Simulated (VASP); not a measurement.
# Ge (Cmmm) in VASP: settings compared

Ge is run at these levels: HSE06, PBE0; tasks: single point.

All numbers are computed with VASP 6.6.1; they aren't measurements. Logs are shortened: lines on timing, memory, paths and dates and some standing lists are left out, and cuts for length are marked.

## 1. The cell of the first run

Symmetry: Cmmm, No. 65, orthorhombic system. The conventional cell has a = 2.794 Å, b = 5.201 Å, c = 2.698 Å, α = 90.00°, β = 90.00°, γ = 90.00°. Within 3.6 Å of Ge (site symmetry mmm) lie 8 Ge at 2.70 to 2.95 Å.

## 2. Single point, HSE06

POSCAR

```
Ge
1.0
    1.3971490000     -2.6005160000      0.0000000000
    1.3971490000      2.6005160000      0.0000000000
    0.0000000000      0.0000000000      2.6982310000
Ge
1
Direct
    0.5000000000      0.5000000000      0.0000000000
```

INCAR.step1

```
SYSTEM = Ge
  PREC = Accurate
  ENCUT = 520
  EDIFF = 1E-5
  ISMEAR = -1
  SIGMA = 0.05
  LREAL = .FALSE.
  LASPH = .TRUE.
  NELM = 100
  ALGO = Normal
  ISIF = 2
  LWAVE = .TRUE.
  LCHARG = .FALSE.
  GGA = PE
  NBANDS = 13
  KPAR = 2
```

INCAR.step2

```
SYSTEM = Ge
  PREC = Accurate
  ENCUT = 520
  EDIFF = 1E-6
  ISMEAR = -1
  SIGMA = 0.05
  LREAL = .FALSE.
  LASPH = .TRUE.
  NELM = 100
  ALGO = Normal
  ISIF = 2
  LWAVE = .FALSE.
  LCHARG = .FALSE.
  GGA = PE
  LHFCALC = .TRUE.
  HFSCREEN = 0.2079
  PRECFOCK = Normal
  ISTART = 1
  NBANDS = 13
  KPAR = 2
```

KPOINTS

```
Automatic mesh
0
G
  8 8 6
  0 0 0
```

Potentials or basis: VASP PAW PBE potentials, release 64 (Ge_d).

The run is started by

```bash
> cat potpaw_PBE.64/Ge_d/POTCAR > POTCAR
> cp INCAR.step1 INCAR
> mpirun -np 2 vasp_std > vasp.out
> cp INCAR.step2 INCAR
> mpirun -np 2 vasp_std > vasp.out
```

OUTCAR:

```text
SYSTEM = Ge
   PREC = Accurate
   ENCUT = 520
   EDIFF = 1E-6
   ISMEAR = -1
   LREAL = .FALSE.
   LASPH = .TRUE.
   NELM = 100
   ISIF = 2
   GGA = PE
   LHFCALC = .TRUE.
   HFSCREEN = 0.2079
   PRECFOCK = Normal
   ISTART = 1

 ion  position               nearest neighbor table
   1  0.500  0.500  0.000-

  LATTYP: Found a base centered orthorhombic cell.
 ALAT       =     2.7942980000
 B/A-ratio  =     1.8613018368
 C/A-ratio  =     0.9656203454

  Lattice vectors:

 A1 = (   1.3971490000,  -2.6005160000,   0.0000000000)
 A2 = (   1.3971490000,   2.6005160000,   0.0000000000)
 A3 = (   0.0000000000,   0.0000000000,   2.6982310000)

Analysis of symmetry for initial positions (statically):
=====================================================================
 Subroutine PRICEL returns:
 Original cell was already a primitive cell.

 Routine SETGRP: Setting up the symmetry group for a
 base centered orthorhombic supercell.

 Subroutine GETGRP returns: Found  8 space group operations
 (whereof  8 operations were pure point group operations)
 out of a pool of  8 trial point group operations.

The static configuration has the point symmetry D_2h.

Analysis of symmetry for dynamics (positions and initial velocities):
=====================================================================
 Subroutine PRICEL returns:
 Original cell was already a primitive cell.

 Routine SETGRP: Setting up the symmetry group for a
 base centered orthorhombic supercell.

 Subroutine GETGRP returns: Found  8 space group operations
 (whereof  8 operations were pure point group operations)
 out of a pool of  8 trial point group operations.

The dynamic configuration has the point symmetry D_2h.

 Subroutine INISYM returns: Found  8 space group operations
 (whereof  8 operations are pure point group operations),
 and found     1 'primitive' translations

----------------------------------------------------------------------------------------

                                     Primitive cell

  volume of cell :      19.6070

  direct lattice vectors                    reciprocal lattice vectors
     1.397149000 -2.600516000  0.000000000     0.357871637 -0.192269534  0.000000000
     1.397149000  2.600516000  0.000000000     0.357871637  0.192269534  0.000000000
     0.000000000  0.000000000  2.698231000     0.000000000  0.000000000  0.370613191

  length of vectors
     2.952068562  2.952068562  2.698231000     0.406250763  0.406250763  0.370613191

  position of ions in fractional coordinates (direct lattice)
     0.500000000  0.500000000  0.000000000

  ion indices of the primitive-cell ions
   primitive index   ion index
                 1           1

----------------------------------------------------------------------------------------

 KPOINTS: Automatic mesh

Automatic generation of k-mesh.
 Grid dimensions read from file:
 generate k-points for:    8    8    6

 Generating k-lattice:

  Cartesian coordinates                     Fractional coordinates (reciprocal lattice)
     0.044733955 -0.024033692  0.000000000     0.125000000  0.000000000  0.000000000
     0.044733955  0.024033692  0.000000000     0.000000000  0.125000000  0.000000000
     0.000000000  0.000000000  0.061768865     0.000000000  0.000000000  0.166666667

  Length of vectors
     0.050781345  0.050781345  0.061768865

  Shift w.r.t. Gamma in fractional coordinates (k-lattice)
     0.000000000  0.000000000  0.000000000

 Subroutine IBZKPT returns following result:
 ===========================================

 Found     84 irreducible k-points:

 Following reciprocal coordinates:
            Coordinates               Weight
  0.000000  0.000000  0.000000      1.000000
  0.125000  0.000000  0.000000      4.000000
  0.250000  0.000000  0.000000      4.000000
  0.375000  0.000000  0.000000      4.000000
  0.500000  0.000000  0.000000      2.000000
  0.125000  0.125000  0.000000      2.000000
[... 16 lines left out ...]
  0.125000  0.000000  0.166667      8.000000
  0.250000  0.000000  0.166667      8.000000
 [... further k-points ...]
   k-points           NKPTS =     84   k-points in BZ     NKDIM =    384   number of bands    NBANDS=     13
   number of dos      NEDOS =    301   number of ions     NIONS =      1
   total plane-waves  NPLWV =  11520
   dimension x,y,z NGX =    24 NGY =   24 NGZ =   20
   dimension x,y,z NGXF=    48 NGYF=   48 NGZF=   40
   ions per type =               1
   NGX,Y,Z   is equivalent  to a cutoff of  13.52, 13.52, 12.32 a.u.
   NGXF,Y,Z  is equivalent  to a cutoff of  27.03, 27.03, 24.65 a.u.
 SYSTEM =  Ge
   PREC   = accura    normal or accurate (medium, high low for compatibility)
   ISTART =      1    job   : 0-new  1-cont  2-samecut
   ICHARG =      0    charge: 1-file 2-atom 10-const
   ISPIN  =      1    spin polarized calculation?
   LNONCOLLINEAR =      F non collinear calculations
   LSORBIT =      F    spin-orbit coupling
   LASPH  =      T    aspherical Exc in radial PAW
   ENCUT  =  520.0 eV  38.22 Ry    6.18 a.u.   5.49  5.49  5.02*2*pi/ulx,y,z
   NELM   =    100;   NELMIN=  2; NELMDL=  0     # of ELM steps
   EDIFF  = 0.1E-05   stopping-criterion for ELM
   LREAL  =      F    real-space projection
   EDIFFG = 0.1E-04   stopping-criterion for IOM
   NSW    =      0    number of steps for IOM
   IBRION =     -1    ionic relax: 0-MD 1-quasi-New 2-CG
   NFREE  =      0    steps in history (QN), initial steepest desc. (CG)
   ISIF   =      2    stress and relaxation
   ISYM   =      3    0-nonsym 1-usesym 2-fastsym
   POTIM  = 0.5000    time-step for ionic-motion
   TEBEG  =    0.0;   TEEND  =   0.0 temperature during run
   PSTRESS=    0.0 pullay stress
   NELECT =      14.0000    total number of electrons
   NUPDOWN=      -1.0000    fix difference up-down
   EMIN   =  10.00;   EMAX   =-10.00  energy-range for DOS
   EFERMI =   0.00;   METHOD = LEGACY
   ISMEAR =    -1;   SIGMA  =   0.05  broadening in eV -4-tet -1-fermi 0-gaus
   EFERMI_NEDOS =   21; number of points for ismear=-14 and -15
   IALGO  =     38    algorithm
   IMIX   =      1    mixing-type and parameters
     AMIX     =   0.40;   BMIX     =  1.00
     AMIX_MAG =   1.60;   BMIX_MAG =  1.00
  volume/ion in A,a.u.               =      19.61       132.31
  Fermi-wavevector in a.u.,A,eV,Ry     =   1.463234  2.765111 29.130796  2.141053
  Thomas-Fermi vector in A             =   2.579353
   LORBIT       =      0    0 simple, 1 ext, 2 COOP (PROOUT), +10 PAW based schemes
   GGA     = PE    functional components
   LHFCALC =     T    Hartree Fock is set to
   PRECFOCK=normal    Normal, Fast or Accurate (Low or Medium for compatibility)
   ENCUT4O =  -1.0   cutoff for four orbital integrals eV
   NKREDX  =     1    reduce k-point grid by
   NKREDY  =     1    reduce k-point grid by
   NKREDZ  =     1    reduce k-point grid by
   AEXX    =    0.2500 exact exchange contribution
   HFSCREEN=    0.2079 screening length (either q_TF or 0.3 A-1)
   HFSCREENC=   0.2079 screening length for correlation (either q_TF or 0.3 A-1)
   ENCUTFOCK=  -1.0 apply spherical cutoff to Coloumb kernel
   IVDW    =     0    specifies the selected vdW correction
   LEPSILON=     F    determine dielectric tensor
   LRPA    =     F    only Hartree local field effects (RPA)
 non-spin polarized calculation
  energy-cutoff  :      520.00
  volume of cell :       19.61
 maximum number of plane-waves:       541
 NGX is ok and might be reduce to    24

 number of electron      14.0000003 magnetization

 Free energy of the ion-electron system (eV)
  ---------------------------------------------------
  ext. energy  EPLUGINS =         0.00000000
  ---------------------------------------------------
  free energy    TOTEN  =        -5.01957929 eV

  energy without entropy =       -5.01600204  energy(sigma->0) =       -5.01779067

 E-fermi :   6.0774     XC(G=0):  -9.0980

 val. band max:        6.0595778796   @ k =   0.2500   0.2500   0.1667
 cond. band min:       6.1504120391   @ k =   0.3750   0.2500   0.3333
 fundamental gap:      0.0908341595
 Fermi energy:         6.0774118649

 k-point     1 :       0.0000    0.0000    0.0000
  band No.  band energies     occupation
      1     -22.0508      2.00000
      2     -21.9899      2.00000
      3     -21.9394      2.00000
      4     -21.8395      2.00000
      5     -21.8136      2.00000
      6      -8.2949      2.00000
      7      13.6200      0.00000
      8      14.1997      0.00000
      9      15.7883      0.00000
     10      16.9673      0.00000
     11      19.4786      0.00000
     12      22.0223      0.00000
     13      22.0367      0.00000

 k-point     2 :       0.1250    0.0000    0.0000
  band No.  band energies     occupation
      1     -22.0415      2.00000
      2     -21.9743      2.00000
      3     -21.9403      2.00000
      4     -21.8419      2.00000
      5     -21.8207      2.00000
      6      -7.8743      2.00000
      7      12.1676      0.00000
      8      13.4094      0.00000
      9      14.0120      0.00000
     10      17.5004      0.00000
     11      18.6730      0.00000
     12      21.4752      0.00000
     13      24.3304      0.00000

 k-point     3 :       0.2500    0.0000    0.0000
  band No.  band energies     occupation
      1     -22.0269      2.00000
      2     -21.9593      2.00000
      3     -21.9124      2.00000
      4     -21.8503      2.00000
      5     -21.8354      2.00000
      6      -6.6141      2.00000
      7       7.4300      0.00000
      8      11.6577      0.00000
      9      15.1394      0.00000
     10      15.8465      0.00000
     11      19.3277      0.00000
     12      24.9200      0.00000
     13      28.2284      0.00000

 k-point     4 :       0.3750    0.0000    0.0000
  band No.  band energies     occupation
      1     -22.0261      2.00000
      2     -21.9508      2.00000
      3     -21.8651      2.00000
      4     -21.8648      2.00000
      5     -21.8436      2.00000
      6      -4.5570      2.00000
      7       2.9292      2.00000
      8      10.5283      0.00000
      9      14.5791      0.00000
     10      16.7635      0.00000
     11      21.1338      0.00000
     12      25.6751      0.00000
     13      26.5872      0.00000

 k-point     5 :       0.5000    0.0000    0.0000
  band No.  band energies     occupation
      1     -22.0293      2.00000
      2     -21.9448      2.00000
      3     -21.8723      2.00000
      4     -21.8460      2.00000
      5     -21.8442      2.00000
      6      -2.5899      2.00000
      7       0.1031      2.00000
      8      10.1386      0.00000
      9      14.1574      0.00000
     10      17.8237      0.00000
     11      23.5435      0.00000
     12      23.7465      0.00000
     13      23.9184      0.00000
[... 257 lines left out ...]
 k-point    22 :       0.0000    0.0000    0.1667
  band No.  band energies     occupation
      1     -22.0021      2.00000
      2     -21.9870      2.00000
      3     -21.9372      2.00000
      4     -21.8566      2.00000
      5     -21.8301      2.00000
      6      -7.6864      2.00000
      7       8.4860      0.00000
      8      14.7541      0.00000
      9      16.3449      0.00000
     10      19.6494      0.00000
     11      21.5006      0.00000
     12      22.5549      0.00000
     13      23.0292      0.00000

 k-point    23 :       0.1250    0.0000    0.1667
  band No.  band energies     occupation
      1     -21.9927      2.00000
      2     -21.9711      2.00000
      3     -21.9379      2.00000
      4     -21.8593      2.00000
      5     -21.8381      2.00000
      6      -7.2653      2.00000
      7       8.8362      0.00000
      8      12.9152      0.00000
      9      13.9746      0.00000
     10      18.7488      0.00000
     11      21.7842      0.00000
     12      23.5258      0.00000
     13      24.6560      0.00000

 k-point    24 :       0.2500    0.0000    0.1667
  band No.  band energies     occupation
      1     -21.9898      2.00000
      2     -21.9426      2.00000
      3     -21.9102      2.00000
      4     -21.8695      2.00000
      5     -21.8536      2.00000
      6      -6.0039      2.00000
      7       7.8549      0.00000
      8      10.3479      0.00000
      9      12.2179      0.00000
     10      16.5575      0.00000
     11      22.8895      0.00000
     12      24.8783      0.00000
     13      26.2734      0.00000

 [... further k-points ...]
[... 5 lines left out ...]
  --------------------------------------------------------------------------------------
  -------------------------------------------------------------------------------------
  Total        0.3521670     -1.0581369     -0.8530449      0.0000000      0.0000000      0.0000000
  in kB       28.7771527    -86.4651461    -69.7061539      0.0000000      0.0000000      0.0000000
  external PRESSURE =     -42.4647158 kB  Pullay stress =       0.0000000 kB

 VOLUME and BASIS-vectors are now :
 -----------------------------------------------------------------------------
  energy-cutoff  :      520.00
  volume of cell :       19.61
      direct lattice vectors                 reciprocal lattice vectors
     1.397149000 -2.600516000  0.000000000     0.357871637 -0.192269534  0.000000000
     1.397149000  2.600516000  0.000000000     0.357871637  0.192269534  0.000000000
     0.000000000  0.000000000  2.698231000     0.000000000  0.000000000  0.370613191

 POSITION                                       TOTAL-FORCE (eV/Angst)
 -----------------------------------------------------------------------------------
      1.39715      0.00000      0.00000         0.000000      0.000000      0.000000
 -----------------------------------------------------------------------------------
    total drift:                               -0.000002      0.000000     -0.000000

  FREE ENERGIE OF THE ION-ELECTRON SYSTEM (eV)
  ---------------------------------------------------
  free  energy   TOTEN  =        -5.0195792925 eV

  energy  without entropy=       -5.0160020427  energy(sigma->0) =       -5.01779067
```

Wall time 63 min (2 MPI ranks of Intel Xeon Platinum 8259CL at 2.50GHz (Skylake/Cascade Lake), shared host); peak memory 0.24 GiB.

Results:

| Item | Value |
| --- | --- |
| Free energy | -5.0196 eV |
| Pressure | -4.2 GPa |
| Band gap on the k mesh | zero (bands 7 and 8 overlap by 10.07 eV) |

Stress tensor (GPa, compression positive):
```
 2.88  0.00  0.00
 0.00 -8.65  0.00
 0.00  0.00 -6.97
```

Levels at points of the mesh, in eV from the Fermi level:
```csv
k point,band 4,band 5,band 6,band 7,band 8,band 9,band 10,band 11
"(0.00, 0.00, 0.00)",-27.92,-27.89,-14.37,7.54,8.12,9.71,10.89,13.40
"(0.50, 0.00, 0.00)",-27.92,-27.92,-8.67,-5.97,4.06,8.08,11.75,17.47
"(0.50, 0.50, 0.00)",-27.93,-27.90,-9.62,-6.18,5.95,9.83,11.04,16.88
"(0.00, 0.00, 0.50)",-27.96,-27.93,-10.11,-6.44,11.21,12.80,17.10,17.17
"(0.50, 0.00, 0.50)",-27.92,-27.83,-3.76,-2.51,-1.84,4.02,7.24,12.54
"(0.50, 0.50, 0.50)",-27.93,-27.85,-4.86,-2.67,-2.53,3.63,9.13,14.44
```

Caveat: the k points lie up to 0.39 Å⁻¹ apart, too coarse for converged energies and pressures of a metal; the PAW data sets were made with another functional, which shifts forces and pressure a little.

## 3. Single point, PBE0

POSCAR is that of step 2.

INCAR.step1

```
ALGO = Normal
EDIFF = 1E-5
ENCUT = 500
GGA = PE
GGA_COMPAT = F
ISIF = 2
ISMEAR = -1
KPAR = 8
LASPH = T
LCHARG = F
LREAL = F
LWAVE = T
NBANDS = 13
NELM = 120
PREC = Accurate
SIGMA = 0.05
```

INCAR.step2

```
AEXX = 0.25
ALGO = Normal
EDIFF = 1E-6
ENCUT = 500
GGA = PE
GGA_COMPAT = F
ISIF = 2
ISMEAR = -1
ISTART = 1
KPAR = 8
LASPH = T
LCHARG = F
LHFCALC = T
LREAL = F
LWAVE = F
NBANDS = 13
NELM = 120
PREC = Accurate
PRECFOCK = Normal
SIGMA = 0.05
```

KPOINTS

```
k-points
0
Gamma
  6 6 6
```

Potentials or basis: VASP PAW PBE potentials, release 64 (Ge_d).

The run is started by

```bash
> cat potpaw_PBE.64/Ge_d/POTCAR > POTCAR
> cp INCAR.step1 INCAR
> mpirun -np 8 vasp_std > vasp.out
> cp INCAR.step2 INCAR
> mpirun -np 8 vasp_std > vasp.out
```

Run time: 5.4 min. Hardware: 8 MPI ranks of Intel Xeon Platinum 8488C (Sapphire Rapids), shared host; peak memory 0.13 GiB.

The run converged. Its results:

- Free energy: -5.4923 eV
- Pressure: -3.3 GPa
- Band gap on the k mesh: zero (bands 7 and 8 overlap by 11.81 eV)

Stress tensor (GPa, compression positive):
```
-4.47  0.00  0.00
 0.00 -9.11  0.00
 0.00  0.00  3.78
```

Levels at points of the mesh, in eV from the Fermi level:
```csv
k point,band 3,band 4,band 5,band 6,band 7,band 8,band 9,band 10,band 11,band 12
"(0.00, 0.00, 0.00)",-28.85,-28.76,-28.74,-15.28,7.46,8.06,9.68,10.82,13.32,15.86
"(0.50, 0.00, 0.00)",-28.80,-28.77,-28.76,-9.55,-6.84,3.99,8.01,11.67,17.37,17.59
"(0.50, 0.50, 0.00)",-28.80,-28.77,-28.75,-10.52,-7.08,5.95,9.80,10.96,16.79,17.05
"(0.00, 0.00, 0.50)",-28.83,-28.81,-28.78,-11.03,-7.38,11.15,12.75,17.06,17.06,18.25
"(0.50, 0.00, 0.50)",-28.84,-28.76,-28.68,-4.62,-3.40,-2.67,3.89,7.17,12.47,13.96
"(0.50, 0.50, 0.50)",-28.82,-28.76,-28.70,-5.76,-3.53,-3.36,3.45,9.07,14.37,15.67
```

Caveat: the k points lie up to 0.43 Å⁻¹ apart, too coarse for converged energies and pressures of a metal; the PAW data sets were made with another functional, which shifts forces and pressure a little.

[end of part 1 of 2]

The gap in the log of VASP goes by the Fermi energy; the results here count the filled bands.